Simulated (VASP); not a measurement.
# P (Im-3m) in VASP: further runs, part 2 of 2

VASP 6.6.1. Earlier steps stand in the parts before.

### Step 5. Relaxation of cell and atoms, PBEsol, target pressure 120 GPa, at which the enthalpy is minimised

This run uses another cell than the first one, of 8.75 Å³/atom.

The input, INCAR:

```
PREC = Accurate
ENCUT = 500
EDIFF = 1E-7
ISMEAR = 0
SIGMA = 0.1
LREAL = F
LASPH = T
NELM = 120
ALGO = Normal
ISIF = 3
LWAVE = F
LCHARG = F
GGA = PS
IBRION = 2
NSW = 70
EDIFFG = -0.004
PSTRESS = 1200.0
GGA_COMPAT = F
NELMIN = 4
```

The input, KPOINTS:

```
regular mesh
0
Gamma
  24 24 24
```

The input, POSCAR:

```
P
1.0
   -1.2982579615      1.2982579615      1.2982579615
    1.2982579615     -1.2982579615      1.2982579615
    1.2982579615      1.2982579615     -1.2982579615
P
1
Direct
    0.0000000000      0.0000000000      0.0000000000
```

Potentials or basis: VASP PAW PBE potentials, release 64 (P).

On the command line:

```bash
> cat potpaw_PBE.64/P/POTCAR > POTCAR
> mpirun -np 1 vasp_std > vasp.out
```

OUTCAR:

```text
PREC = Accurate
   ENCUT = 500
   EDIFF = 1E-7
   ISMEAR = 0
   LREAL = F
   LASPH = T
   NELM = 120
   ISIF = 3
   GGA = PS
   IBRION = 2
   NSW = 70
   EDIFFG = -0.004
   PSTRESS = 1200.0
   NELMIN = 4

 ion  position               nearest neighbor table
   1  0.000  0.000  0.000-

  LATTYP: Found a body centered cubic cell.
 ALAT       =     2.5965159230

  Lattice vectors:

 A1 = (  -1.2982579615,   1.2982579615,   1.2982579615)
 A2 = (   1.2982579615,  -1.2982579615,   1.2982579615)
 A3 = (   1.2982579615,   1.2982579615,  -1.2982579615)

Analysis of symmetry for initial positions (statically):
=====================================================================
 Subroutine PRICEL returns:
 Original cell was already a primitive cell.

 Routine SETGRP: Setting up the symmetry group for a
 body centered cubic supercell.

 Subroutine GETGRP returns: Found 48 space group operations
 (whereof 48 operations were pure point group operations)
 out of a pool of 48 trial point group operations.

The static configuration has the point symmetry O_h .

Analysis of symmetry for dynamics (positions and initial velocities):
=====================================================================
 Subroutine PRICEL returns:
 Original cell was already a primitive cell.

 Routine SETGRP: Setting up the symmetry group for a
 body centered cubic supercell.

 Subroutine GETGRP returns: Found 48 space group operations
 (whereof 48 operations were pure point group operations)
 out of a pool of 48 trial point group operations.

The dynamic configuration has the point symmetry O_h .

 Subroutine INISYM returns: Found 48 space group operations
 (whereof 48 operations are pure point group operations),
[... 104 lines left out ...]
   PSTRESS= 1200.0 pullay stress
   NELECT =       5.0000    total number of electrons
   NUPDOWN=      -1.0000    fix difference up-down
   EMIN   =  10.00;   EMAX   =-10.00  energy-range for DOS
   EFERMI =   0.00;   METHOD = LEGACY
   ISMEAR =     0;   SIGMA  =   0.10  broadening in eV -4-tet -1-fermi 0-gaus
   EFERMI_NEDOS =   21; number of points for ismear=-14 and -15
   IALGO  =     38    algorithm
   IMIX   =      4    mixing-type and parameters
     AMIX     =   0.40;   BMIX     =  1.00
     AMIX_MAG =   1.60;   BMIX_MAG =  1.00
  volume/ion in A,a.u.               =       8.75        59.07
  Fermi-wavevector in a.u.,A,eV,Ry     =   1.358367  2.566942 25.104944  1.845161
  Thomas-Fermi vector in A             =   2.485207
   LORBIT       =      0    0 simple, 1 ext, 2 COOP (PROOUT), +10 PAW based schemes
   GGA     = PS    functional components
   LHFCALC =     F    Hartree Fock is set to
   AEXX    =    0.0000 exact exchange contribution
   IVDW    =     0    specifies the selected vdW correction
   LEPSILON=     F    determine dielectric tensor
   LRPA    =     F    only Hartree local field effects (RPA)
 conjugate gradient relaxation of ions
 non-spin polarized calculation
 Gauss-broadening in eV      SIGMA  =   0.10
  energy-cutoff  :      500.00
  volume of cell :        8.75
 maximum number of plane-waves:       236
   NGX =  9   NGY =  9   NGZ =  9

 number of electron       5.0000002 magnetization

 Free energy of the ion-electron system (eV)
  ---------------------------------------------------
  ext. energy  EPLUGINS =         0.00000000
  ---------------------------------------------------
  free energy    TOTEN  =        -3.95993914 eV

  energy without entropy =       -3.95825973  energy(sigma->0) =       -3.95909943

 E-fermi :  18.6003     XC(G=0): -13.8343

 val. band max:       18.5923398131   @ k =  -0.2917   0.2917   0.2500
 cond. band min:      18.6055600539   @ k =   0.2083   0.1667   0.0000
 fundamental gap:      0.0132202408
 Fermi energy:        18.6003497717

 k-point     1 :       0.0000    0.0000    0.0000
  band No.  band energies     occupation
      1      -4.1687      2.00000
      2      31.9542      0.00000
      3      31.9542      0.00000
      4      31.9558      0.00000
      5      32.0022      0.00000
      6      32.0022      0.00000
[... 199 lines left out ...]
 k-point    24 :       0.4583    0.0417    0.0000
  band No.  band energies     occupation
      1       5.4183      2.00000
      2       7.1662      2.00000
      3      22.5756      0.00000
      4      24.5351      0.00000
      5      27.6638      0.00000
      6      30.0445      0.00000

 [... further k-points ...]
[... 5 lines left out ...]
  --------------------------------------------------------------------------------------
  -------------------------------------------------------------------------------------
  Total        6.5543834      6.5543834      6.5543834      0.0000000      0.0000000     -0.0000000
  in kB     1199.7740132   1199.7740132   1199.7740132      0.0000000      0.0000000     -0.0000000
  external PRESSURE =      -0.2259868 kB  Pullay stress =    1200.0000000 kB

 VOLUME and BASIS-vectors are now :
 -----------------------------------------------------------------------------
  energy-cutoff  :      500.00
  volume of cell :        8.75
      direct lattice vectors                 reciprocal lattice vectors
    -1.298257962  1.298257962  1.298257962     0.000000000  0.385131472  0.385131472
     1.298257962 -1.298257962  1.298257962     0.385131472  0.000000000  0.385131472
     1.298257962  1.298257962 -1.298257962     0.385131472  0.385131472  0.000000000

 POSITION                                       TOTAL-FORCE (eV/Angst)
 -----------------------------------------------------------------------------------
      0.00000      0.00000      0.00000         0.000000     -0.000000     -0.000000
 -----------------------------------------------------------------------------------
    total drift:                               -0.000000      0.000000      0.000000

  FREE ENERGIE OF THE ION-ELECTRON SYSTEM (eV)
  ---------------------------------------------------
  free  energy   TOTEN  =        -3.9599391388 eV

  energy  without entropy=       -3.9582597272  energy(sigma->0) =       -3.95909943

  enthalpy is  TOTEN    =         2.5956788559 eV   P V=        6.5556179947

 reached required accuracy - stopping structural energy minimisation
```

CONTCAR:

```text
P
   1.00000000000000
    -1.2982579615000001    1.2982579615000001    1.2982579615000001
     1.2982579615000001   -1.2982579615000001    1.2982579615000001
     1.2982579615000001    1.2982579615000001   -1.2982579615000001
  P
     1
Direct
     0.0000000000000000    0.0000000000000000    0.0000000000000000

  0.00000000E+00  0.00000000E+00  0.00000000E+00
```

Wall time 5.8 s (1 thread of Intel Xeon 8481C, shared host); peak memory 0.12 GiB.

Results:

```
Free energy             : -3.9599 eV
Pressure after relaxing : 120.0 GPa
Band gap on the k mesh  : zero (an odd number of electrons rules out a gap without spin polarisation)
```

Final structure:
```
CELL_PARAMETERS angstrom
-1.29826 1.29826 1.29826
1.29826 -1.29826 1.29826
1.29826 1.29826 -1.29826
ATOMIC_POSITIONS crystal
P 0.00000 0.00000 0.00000
```

Levels at points of the mesh, in eV from the Fermi level:
```
           k point  band 1  band 2  band 3  band 4  band 5  band 6
(0.00, 0.00, 0.00)  -22.77   13.35   13.35   13.36   13.40   13.40
(0.50, 0.00, 0.00)  -12.59  -12.16    4.65    6.50    8.24   10.83
(0.50, 0.50, 0.50)   -3.98   -3.98   -3.98   -0.79   -0.79    0.79
```

Caveat: the cell is relaxed towards a set pressure, so the run minimises the enthalpy, not the energy; the PAW data sets were made with another functional, which shifts forces and pressure a little; an odd number of electrons without spin polarisation forces a metal; a magnetic or distorted state may lie lower.

### Step 6. Overview

| cell | gap on the mesh (eV) | pressure (GPa) |
| --- | --- | --- |
| relaxed to 400 GPa from a = 2.021 Å, angles 109.5°, 1 atom | none | 400.0 |
| relaxed to 200 GPa from a = 2.156 Å, angles 109.5°, 1 atom | none | 200.0 |
| relaxed to 1e-06 GPa from a = 2.391 Å, angles 109.5°, 1 atom | none | 0.0 |
| relaxed to 120 GPa from a = 2.249 Å, angles 109.5°, 1 atom | none | 120.0 |

Alike in all rows: task relaxation of cell and atoms; level PBEsol; potentials or basis VASP PAW PBE potentials, release 64 (P); no spin polarisation; k mesh 24 × 24 × 24; cutoff (eV) 500; smearing gaussian 0.1 eV.

Caveats: the cell is relaxed towards a set pressure, so the run minimises the enthalpy, not the energy; the PAW data sets were made with another functional, which shifts forces and pressure a little; an odd number of electrons without spin polarisation forces a metal; a magnetic or distorted state may lie lower; the volume moved by over 15 % at a fixed basis, so the end points are rough (at least some runs).

Absolute energies hang on the potentials; compare differences alone.

The gap in the log of VASP goes by the Fermi energy; the results here count the filled bands.